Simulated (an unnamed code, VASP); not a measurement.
# KBa: VASP beside the unnamed code

Contents of INCAR:

```
PREC = Accurate
ENCUT = 600
EDIFF = 1E-7
ISMEAR = 0
SIGMA = 0.1
LREAL = False
LASPH = True
NELM = 80
ALGO = Normal
ISIF = 3
LWAVE = False
LCHARG = False
GGA = PE
IBRION = 2
NSW = 90
EDIFFG = -0.04
```

The input KPOINTS:

```
regular mesh
0
Gamma
  4 4 4
```

The input POSCAR:

```
KBa
1.0
    3.9003097294      0.0000000000      0.0000000000
    0.0000000000      3.9003097294      0.0000000000
    0.0000000000      0.0000000000      5.1121916810
K Ba
1 1
Direct
    0.5000000000      0.5000000000      0.5000000000
    0.0000000000      0.0000000000      0.0000000000
```

Input for the unnamed code:

```yaml
crystal:
  lattice:
    - [3.9003097294, 0.0, 0.0]
    - [0.0, 3.9003097294, 0.0]
    - [0.0, 0.0, 5.112191681]
  atoms:
    - { symbol: K, position: [0.5, 0.5, 0.5] }
    - { symbol: Ba, position: [0.0, 0.0, 0.0] }
basis:
  ecutwfc: 420
kpoints:
  mp_grid: { grid: [4, 4, 4] }
hamiltonian:
  xc: pbe
scf:
  occupations: { method: gaussian, width: 0.1 }
  lower_state_search: "off"
output:
  forces: true
  stress: true
  eigenvalues: true
relax:
  adjacent_minimum: "off"
  f_tol: 0.04
  max_steps: 70
  cell: { stress_tol: 0.4 }
```

Alike in both runs: task relaxation of cell and atoms; functional PBE; k mesh 4 × 4 × 4; occupations gaussian, width 0.1 eV; no spin polarisation.

|  | VASP | unnamed code |
| --- | --- | --- |
| version | VASP 6.6.1 | unnamed code |
| potentials or method | VASP PAW PBE potentials, release 64 (K_sv, Ba_sv) | scalar-relativistic, plane waves, PAW |
| plane-wave cutoff (eV) | 600 | 420 |
| valence electrons in the cell | 19 | 19 |

|  | VASP | unnamed code | unnamed code less VASP |
| --- | --- | --- | --- |
| gap on the k mesh at the Fermi level, each at its own relaxed structure (eV) | none | none | - |
| relaxed volume (Å³/atom) | 67.84 | 66.47 | -1.378 |
| relaxed length of the cell vector where the two differ most in proportion (Å) | 4.683 | 4.614 | -0.0688 |

A gap of «none» marks a metal or a gap that the smearing closes.

The k mesh is coarse, so the values compare programs but aren't converged. Neither program's run includes spin-orbit coupling. Noted on VASP's run: the volume moved by over 15 %.

Cost of the runs:

- unnamed code: 17 s of wall time on 1 thread of an Arm Neoverse V1, started by `dft run input.yaml --threads 1 --pin off --max-ram 2560MiB --backend cpu --events-out ev --progress --plain --runs-dir out`.

Each time is that of a single run on a shared host, so it is rough. The unnamed code's time covers its whole relaxation, of 8 steps. The unnamed code was a development build. These times show the scale of the cost.
